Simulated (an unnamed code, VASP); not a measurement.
Br in VASP and in the unnamed code

```
Br
1.0
     0.00000    3.23165    3.23165
     3.23165    0.00000    3.23165
     3.23165    3.23165    0.00000
Br
2
Cartesian
  -0.5655 -1.0503 -1.0503
  0.5655 1.0503 1.0503
```

Alike in both runs: task single point; functional PBE; k mesh 8 × 8 × 8; occupations methfessel-paxton of order 1, width 0.15 eV; no spin polarisation.

|  | VASP | unnamed code |
| --- | --- | --- |
| version | VASP 6.6.1 | unnamed code |
| potentials or method | VASP PAW PBE potentials, release 64 (Br) | PAW with the unnamed code's default frozen-core files, scalar-relativistic |
| plane-wave cutoff (eV) | 500 | 420 |
| valence electrons in the cell | 14 | 14 |

|  | VASP | unnamed code | unnamed code less VASP |
| --- | --- | --- | --- |
| gap on the k mesh at the Fermi level (eV) | 1.73 | 1.73 | -0.002 |
| pressure (GPa) | 23.4 | 23.3 | -0.15 |
| traceless stress, the component that is largest in VASP (GPa) | -19.20 | -19.03 | +0.172 |
| rms of the force components (eV/Å) | 6.127 | 6.063 | -0.0642 |

Atom by atom the forces differ by 0.064 eV/Å (rms over components).

Time and hardware:

- unnamed code: 4.3 s of wall time on 1 thread of an Arm Neoverse V1, started by `dft run input.yaml --threads 1 --pin off --max-ram 2048MiB --backend cpu --events-out ev --progress --plain --runs-dir out`.

Each time is that of a single run on a shared host, so it is rough. A time includes anything else that the run computed. The unnamed code was a development build.
